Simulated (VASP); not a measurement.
# PbS (Fm-3m) in VASP: further runs

Runs on PbS. Level: LDA. Tasks: relaxation of cell and atoms, single point.

Everything below comes from runs of VASP 6.6.1. Logs are shortened: lines on timing, memory, paths and dates and some standing lists are left out, and cuts for length are marked.

**1. The cell of the first run**

It takes space group Fm-3m (No. 225, cubic). Conventional cell: a = 5.931 Å, b = 5.931 Å, c = 5.931 Å, α = 90.00°, β = 90.00°, γ = 90.00°. Within 3.9 Å of Pb (site symmetry m-3m) lie 6 S at 2.97 Å. Within 3.9 Å of S (site symmetry m-3m) lie 6 Pb at 2.97 Å.

**2. Relaxation of cell and atoms, LDA**

Contents of INCAR:

```
SYSTEM = PbS
  ALGO = Normal
  EDIFF = 1E-7
  EDIFFG = -0.01
  ENCUT = 500
  GGA_COMPAT = .False.
  IBRION = 2
  ISIF = 3
  ISMEAR = 0
  LASPH = .True.
  LCHARG = .False.
  LREAL = .False.
  LWAVE = .False.
  NELM = 120
  NELMIN = 4
  NSW = 80
  PREC = Accurate
  SIGMA = 0.02
```

Contents of KPOINTS:

```
k-points
0
Gamma
  10 10 10
  0 0 0
```

Contents of POSCAR:

```
PbS
1.0
    0.0000000000      2.9657500000      2.9657500000
    2.9657500000      0.0000000000      2.9657500000
    2.9657500000      2.9657500000      0.0000000000
Pb S
1 1
Direct
    0.0000000000      0.0000000000      0.0000000000
    0.5000000000      0.5000000000      0.5000000000
```

Potentials or basis: VASP PAW LDA potentials, release 64 (Pb_d, S).

On the command line:

```bash
> cat potpaw_LDA.64/Pb_d/POTCAR potpaw_LDA.64/S/POTCAR > POTCAR
> mpirun -np 1 vasp_std > vasp.out
```

OUTCAR:

```text
SYSTEM = PbS
   EDIFF = 1E-7
   EDIFFG = -0.01
   ENCUT = 500
   IBRION = 2
   ISIF = 3
   ISMEAR = 0
   LASPH = .True.
   LREAL = .False.
   NELM = 120
   NELMIN = 4
   NSW = 80
   PREC = Accurate

 ion  position               nearest neighbor table
   1  0.000  0.000  0.000-   2 2.97   2 2.97   2 2.97   2 2.97   2 2.97   2 2.97
   2  0.500  0.500  0.500-   1 2.97   1 2.97   1 2.97   1 2.97   1 2.97   1 2.97

  LATTYP: Found a face centered cubic cell.
 ALAT       =     5.9315000000

  Lattice vectors:

 A1 = (   0.0000000000,   2.9657500000,   2.9657500000)
 A2 = (   2.9657500000,   0.0000000000,   2.9657500000)
 A3 = (   2.9657500000,   2.9657500000,   0.0000000000)

Analysis of symmetry for initial positions (statically):
=====================================================================
 Subroutine PRICEL returns:
 Original cell was already a primitive cell.

 Routine SETGRP: Setting up the symmetry group for a
 face centered cubic supercell.

 Subroutine GETGRP returns: Found 48 space group operations
 (whereof 48 operations were pure point group operations)
 out of a pool of 48 trial point group operations.

The static configuration has the point symmetry O_h .

Analysis of symmetry for dynamics (positions and initial velocities):
=====================================================================
 Subroutine PRICEL returns:
 Original cell was already a primitive cell.

 Routine SETGRP: Setting up the symmetry group for a
 face centered cubic supercell.

 Subroutine GETGRP returns: Found 48 space group operations
 (whereof 48 operations were pure point group operations)
 out of a pool of 48 trial point group operations.

The dynamic configuration has the point symmetry O_h .

 Subroutine INISYM returns: Found 48 space group operations
 (whereof 48 operations are pure point group operations),
 and found     1 'primitive' translations

----------------------------------------------------------------------------------------

                                     Primitive cell

  volume of cell :      52.1715

  direct lattice vectors                    reciprocal lattice vectors
     0.000000000  2.965750000  2.965750000    -0.168591419  0.168591419  0.168591419
     2.965750000  0.000000000  2.965750000     0.168591419 -0.168591419  0.168591419
     2.965750000  2.965750000  0.000000000     0.168591419  0.168591419 -0.168591419

  length of vectors
     4.194203873  4.194203873  4.194203873     0.292008903  0.292008903  0.292008903
[... 103 lines left out ...]
  Fermi-wavevector in a.u.,A,eV,Ry     =   1.189251  2.247359 19.242973  1.414319
  Thomas-Fermi vector in A             =   2.325363
   LORBIT       =      0    0 simple, 1 ext, 2 COOP (PROOUT), +10 PAW based schemes
   GGA     = CA    functional components
   LHFCALC =     F    Hartree Fock is set to
   AEXX    =    0.0000 exact exchange contribution
   IVDW    =     0    specifies the selected vdW correction
   LEPSILON=     F    determine dielectric tensor
   LRPA    =     F    only Hartree local field effects (RPA)
 conjugate gradient relaxation of ions
 non-spin polarized calculation
 Gauss-broadening in eV      SIGMA  =   0.02
  energy-cutoff  :      500.00
  volume of cell :       52.17
 maximum number of plane-waves:      1363
   NGX = 15   NGY = 15   NGZ = 15

--------------------------------------- Ionic step        1  -------------------------------------------

 number of electron      19.9999998 magnetization

 Free energy of the ion-electron system (eV)
  ---------------------------------------------------
  ext. energy  EPLUGINS =         0.00000000
  ---------------------------------------------------
  free energy    TOTEN  =        -9.98149390 eV

  energy without entropy =       -9.98149390  energy(sigma->0) =       -9.98149390

------------------------ aborting loop because EDIFF is reached ----------------------------------------

  FORCE on cell =-STRESS in cart. coord.  units (eV):
  Direction    XX          YY          ZZ          XY          YZ          ZX
  --------------------------------------------------------------------------------------
  -------------------------------------------------------------------------------------
  Total       -0.8255008     -0.8255008     -0.8255008      0.0000000      0.0000000     -0.0000000
  in kB      -25.3509646    -25.3509646    -25.3509646      0.0000000      0.0000000     -0.0000000
  external PRESSURE =     -25.3509646 kB  Pullay stress =       0.0000000 kB
[... 59 lines left out ...]
--------------------------------------- Ionic step        3  -------------------------------------------

 number of electron      19.9999997 magnetization

 Free energy of the ion-electron system (eV)
  ---------------------------------------------------
  ext. energy  EPLUGINS =         0.00000000
  ---------------------------------------------------
  free energy    TOTEN  =        -9.99925051 eV

  energy without entropy =       -9.99922033  energy(sigma->0) =       -9.99923542

 E-fermi :   6.2537     XC(G=0): -10.2257

 val. band max:        6.2327268525   @ k =   0.5000   0.0000   0.0000
 cond. band min:       6.2745952887   @ k =   0.5000   0.0000   0.0000
 fundamental gap:      0.0418684362
 Fermi energy:         6.2536610705

 k-point     1 :       0.0000    0.0000    0.0000
  band No.  band energies     occupation
      1     -10.6795      2.00000
      2     -10.6795      2.00000
      3     -10.6795      2.00000
      4     -10.6718      2.00000
      5     -10.6718      2.00000
      6      -7.7919      2.00000
      7       0.1770      2.00000
      8       3.7997      2.00000
      9       3.7997      2.00000
     10       3.7997      2.00000
     11      11.3740      0.00000
     12      11.3740      0.00000
     13      11.3740      0.00000
     14      12.7139      0.00000
[... 377 lines left out ...]
      1     -10.8051      2.00000
      2     -10.7005      2.00000
      3     -10.6535      2.00000
      4     -10.6240      2.00000
      5     -10.6194      2.00000
      6      -6.3786      2.00000
      7      -1.6042      2.00000
      8       2.2741      2.00000
      9       2.7789      2.00000
     10       3.0038      2.00000
     11       9.8279      0.00000
     12      10.2073      0.00000
     13      11.0902      0.00000
     14      11.5453      0.00000

 [... further k-points ...]

------------------------ aborting loop because EDIFF is reached ----------------------------------------

  FORCE on cell =-STRESS in cart. coord.  units (eV):
  Direction    XX          YY          ZZ          XY          YZ          ZX
  --------------------------------------------------------------------------------------
  -------------------------------------------------------------------------------------
  Total        0.0037715      0.0037715      0.0037715      0.0000000     -0.0000000     -0.0000000
  in kB        0.1208892      0.1208892      0.1208892      0.0000000     -0.0000000     -0.0000000
  external PRESSURE =       0.1208892 kB  Pullay stress =       0.0000000 kB
[... 17 lines left out ...]
  FREE ENERGIE OF THE ION-ELECTRON SYSTEM (eV)
  ---------------------------------------------------
  free  energy   TOTEN  =        -9.9992505084 eV

  energy  without entropy=       -9.9992203277  energy(sigma->0) =       -9.99923542

 reached required accuracy - stopping structural energy minimisation
```

OSZICAR:

```text
N       E                     dE             d eps       ncg     rms          rms(c)
DAV:   1     0.155794902442E+03    0.15579E+03   -0.96932E+03  1328   0.147E+03
DAV:   2     0.269246654256E+01   -0.15310E+03   -0.14927E+03  1370   0.355E+02
DAV:   3    -0.101066888386E+02   -0.12799E+02   -0.12482E+02  1782   0.104E+02
[... 26 lines left out ...]
DAV:   4    -0.999924482170E+01   -0.34917E-04   -0.81700E-04  1374   0.275E-01    0.501E-02
DAV:   5    -0.999925048829E+01   -0.56666E-05   -0.85892E-05  1766   0.118E-01    0.212E-02
DAV:   6    -0.999925103389E+01   -0.54560E-06   -0.13104E-05  1456   0.503E-02    0.435E-03
DAV:   7    -0.999925053140E+01    0.50249E-06   -0.16946E-06  1406   0.206E-02    0.166E-03
DAV:   8    -0.999925050843E+01    0.22973E-07   -0.12530E-07  1018   0.536E-03
   3 F= -.99992505E+01 E0= -.99992354E+01  d E =-.177566E-01
```

CONTCAR:

```text
PbS
   1.00000000000000
     0.0000000000000000    2.9237129501301640    2.9237129501301640
     2.9237129501301640    0.0000000000000000    2.9237129501301640
     2.9237129501301640    2.9237129501301640   -0.0000000000000000
  Pb              S
     1     1
Direct
     0.0000000000000000    0.0000000000000000    0.0000000000000000
     0.5000000000000000    0.5000000000000000    0.5000000000000000

  0.00000000E+00  0.00000000E+00  0.00000000E+00
  0.00000000E+00  0.00000000E+00  0.00000000E+00
```

Wall time 83 s (1 thread of Intel Xeon (Emerald Rapids), shared host); peak memory 0.18 GiB.

What came out:

* Free energy: -9.9993 eV
* Relaxed volume: 24.99 Å³/atom
* Relaxed cell: a = 4.135 Å, b = 4.135 Å, c = 4.135 Å, α = 60.00°, β = 60.00°, γ = 60.00°
* Space group after relaxing (to 0.1 Å): Fm-3m (No. 225)
* Energy gained by relaxing: 8.9 meV/atom
* Ionic steps: 3
* Pressure after relaxing: 0.0 GPa
* Band gap on the k mesh: 0.04 eV

Step by step:
```tsv
step	energy change (eV)	largest force (eV/Å)	pressure (GPa)	volume (Å³)
1	0.0000	0.0000	-2.54	52.17
2	-0.0147	0.0000	1.12	49.12
3	-0.0178	0.0000	0.01	49.98
```

Final structure:
```
Pb S
1.0
     0.00000    2.92371    2.92371
     2.92371    0.00000    2.92371
     2.92371    2.92371    0.00000
Pb S
1 1
Direct
  0.00000 0.00000 0.00000
  0.50000 0.50000 0.50000
```

Levels at points of the mesh, in eV from the valence-band top:
```
           k point  band 8  band 9  band 10  band 11  band 12  band 13
(0.00, 0.00, 0.00)   -2.43   -2.43    -2.43     5.14     5.14     5.14
(0.50, 0.00, 0.00)   -1.99   -1.99     0.00     0.04     1.68     1.68
(0.50, 0.50, 0.00)   -5.69   -3.80    -3.80     3.48     5.55     5.67
```

Caveat: spin-orbit coupling is left out, which moves the levels of the heavy elements. Zero-point motion and thermal expansion aren't in these numbers.

**3. Single point, LDA**

This run uses another cell than the first one, of 24.98 Å³/atom.

Contents of INCAR:

```
PREC = Accurate
ENCUT = 500
EDIFF = 1E-6
ISMEAR = 0
SIGMA = 0.02
LREAL = False
LASPH = True
NELM = 120
ALGO = Normal
ISIF = 2
LWAVE = False
LCHARG = False
GGA = CA
NBANDS = 17
GGA_COMPAT = False
```

Contents of KPOINTS:

```
Automatic mesh
0
Gamma
  10 10 10
```

Contents of POSCAR:

```
PbS
1.0
    0.0000000000      2.9230551016      2.9230551016
    2.9230551016      0.0000000000      2.9230551016
    2.9230551016      2.9230551016      0.0000000000
Pb S
1 1
Direct
    0.0000000000      0.0000000000      0.0000000000
    0.5000000000      0.5000000000      0.5000000000
```

Potentials or basis: VASP PAW LDA potentials, release 64 (Pb_d, S).

On the command line:

```bash
> cat potpaw_LDA.64/Pb_d/POTCAR potpaw_LDA.64/S/POTCAR > POTCAR
> mpirun -np 1 vasp_std > vasp.out
```

It took 37 s on 1 thread of Intel Xeon 8481C, shared host; peak memory 0.17 GiB.

Results (log left out):

```
Free energy            : -9.9983 eV
Pressure               : 0.0 GPa
Band gap on the k mesh : 0.04 eV
```

Levels at points of the mesh, in eV from the valence-band top:
| k point | band 6 | band 7 | band 8 | band 9 | band 10 | band 11 | band 12 | band 13 | band 14 | band 15 |
| --- | --- | --- | --- | --- | --- | --- | --- | --- | --- | --- |
| (0.00, 0.00, 0.00) | -14.03 | -6.06 | -2.44 | -2.44 | -2.44 | 5.14 | 5.14 | 5.14 | 6.48 | 6.48 |
| (0.50, 0.00, 0.00) | -12.63 | -9.25 | -1.99 | -1.99 | 0.00 | 0.04 | 1.68 | 1.68 | 8.47 | 9.96 |
| (0.50, 0.50, 0.00) | -12.11 | -7.41 | -5.70 | -3.81 | -3.81 | 3.48 | 5.55 | 5.67 | 5.67 | 11.17 |

Caveat: spin-orbit coupling is left out, which moves the levels of the heavy elements. A k mesh can miss the band edges.
